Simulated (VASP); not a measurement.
Set up this calculation in VASP 6.6.1, as the native input.

```
Task                               : single point
Functional                         : HSE06
Potentials or basis                : VASP PAW PBE potentials, release 64 (Cu, F)
Cutoff                             : 520 eV
k mesh                             : 4 × 4 × 2
Occupations                        : methfessel-paxton, width 0.0552 eV
Spin                               : collinear spin
Starting moments                   : [1.0, 1.0, 0.0, 0.0] μB
Dipole correction                  : no
Grid for exact exchange (PRECFOCK) : Normal
Further INCAR settings             : ALGO = Normal; EDIFF = 1e-06; NBANDS = 30
Share of exact exchange            : 0.25
Screening parameter                : 0.2079 1/Å
```

Crystal: CuF.

```
CELL_PARAMETERS angstrom
2.41604 1.79444 0.00000
2.41604 -1.79444 0.00000
0.79761 0.00000 -5.22240
ATOMIC_POSITIONS crystal
Cu 0.50000 0.00000 0.00000
Cu 0.00000 0.50000 0.50000
F 0.44690 0.55310 0.75000
F 0.55310 0.44690 0.25000
```

One way to write it, as run:

POSCAR

```
CuF
1.0
    2.4160394100      1.7944419900      0.0000000000
    2.4160394100     -1.7944419900      0.0000000000
    0.7976065600      0.0000000000     -5.2223975400
Cu F
2 2
Direct
    0.5000000000      0.0000000000      0.0000000000
    0.0000000000      0.5000000000      0.5000000000
    0.4469000000      0.5531000000      0.7500000000
    0.5531000000      0.4469000000      0.2500000000
```

INCAR.step1

```
PREC     = Accurate       # precision mode
ENCUT    = 520            # plane-wave cutoff, eV
EDIFF    = 1E-5           # SCF threshold, eV
ISMEAR   = 1              # smearing method
SIGMA    = 0.0552         # smearing width, eV
LREAL    = F              # projectors in reciprocal space
LASPH    = T              # aspherical terms in the spheres
NELM     = 150            # most SCF steps
ALGO     = Normal         # electronic algorithm
ISIF     = 2              # what is computed and relaxed
LWAVE    = T              # write WAVECAR
ISPIN    = 2              # spin polarisation
MAGMOM   = 1 1 0 0        # initial moments
LORBIT   = 11             # projections on sites
LMAXMIX  = 4              # l up to which the mixer works
NBANDS   = 30             # bands
GGA      = PE             # functional
```

INCAR.step2

```
PREC     = Accurate       # precision mode
ENCUT    = 520            # plane-wave cutoff, eV
EDIFF    = 1E-6           # SCF threshold, eV
ISMEAR   = 1              # smearing method
SIGMA    = 0.0552         # smearing width, eV
LREAL    = F              # projectors in reciprocal space
LASPH    = T              # aspherical terms in the spheres
NELM     = 150            # most SCF steps
ALGO     = Normal         # electronic algorithm
ISIF     = 2              # what is computed and relaxed
LWAVE    = F              # write WAVECAR
LCHARG   = T              # write CHGCAR
ISPIN    = 2              # spin polarisation
MAGMOM   = 1 1 0 0        # initial moments
LORBIT   = 11             # projections on sites
LMAXMIX  = 4              # l up to which the mixer works
GGA      = PE             # functional
LHFCALC  = T              # exact exchange
HFSCREEN = 0.2079         # screening, 1/A
PRECFOCK = Normal       
LELF     = T              # ELF
LVHAR    = T            
NBANDS   = 30             # bands
ISTART   = 1
```

KPOINTS

```
regular mesh
0
Gamma
  4 4 2
```

Potentials or basis: VASP PAW PBE potentials, release 64 (Cu, F).

Run with:

```bash
$ cat potpaw_PBE.64/Cu/POTCAR potpaw_PBE.64/F/POTCAR > POTCAR
$ cp INCAR.step1 INCAR
$ mpirun -np 1 vasp_std > vasp.out
$ cp INCAR.step2 INCAR
$ mpirun -np 1 vasp_std > vasp.out
```

It gave:

```
Pressure                                              : 17.4 GPa
Largest force                                         : 0.203 eV/Å
Band gap on the k mesh                                : 1.07 eV (least direct gap 1.12 eV)
Net moment                                            : 0.00 μB per cell
Valence electrons inside the program's atomic spheres : Cu 9.94; F 6.14
```

Caveat: the k points lie up to 0.60 Å⁻¹ apart; the PAW data sets were made with another functional, which shifts forces and pressure a little.

Run time: 55 min on 1 thread of Intel(R) Xeon(R) Platinum 8559C (Emerald Rapids) (shared host), peak memory 0.3 GiB.
